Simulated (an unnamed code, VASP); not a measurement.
One calculation of SnO, two programs

```
Sn O
1.0
     3.93973    0.00000    0.00000
     0.00000    3.37629    0.00000
     0.00000    0.00000   22.82681
Sn O
4 4
Direct
  0.12895 0.25000 0.31382
  0.62895 0.75000 0.19714
  0.79561 0.91667 0.60573
  0.29561 0.41667 0.48905
  0.43105 0.75000 0.28463
  0.93105 0.25000 0.22632
  0.49351 0.41667 0.57654
  0.99351 0.91667 0.51823
```

Alike in both runs: task single point; functional PBE; dispersion D3(BJ); k mesh 7 × 8 × 1; occupations gaussian, width 0.05 eV; no spin polarisation.

|  | VASP | unnamed code |
| --- | --- | --- |
| version | VASP 6.6.1 | unnamed code |
| potentials or method | VASP PAW PBE potentials, release 64 (Sn_d, O), cutoff 520 eV | scalar-relativistic, plane waves, PAW |
| valence electrons in the cell | 80 | 80 |

The unnamed code gave:

| Item | Value |
| --- | --- |
| gap on the k mesh at the Fermi level (eV) | 2.14 |
| least direct gap on the mesh (eV) | 2.20 |
| rms of the force components (eV/Å) | 0.023 |

Problem. Which values does VASP return?

Solution. gap on the k mesh at the Fermi level (eV): 2.13; least direct gap on the mesh (eV): 2.19; rms of the force components (eV/Å): 0.049.

Cost of the runs:

|  | VASP | unnamed code |
| --- | --- | --- |
| wall time | not given | 14 s |
| run on | 1 core | 2 threads |
| processor | Intel Xeon 8259CL | Intel Xeon 6975P-C (Granite Rapids) |
| launch command | `mpirun -np 1 vasp_std > vasp.out` | `dft run input.yaml --threads 2 --pin off --max-ram 6144MiB --backend cpu --events-out ev --progress --plain --runs-dir out` |

Each time is that of a single run on a shared host, so it is rough. A run may also have computed things that aren't shown. The unnamed code was a development build.
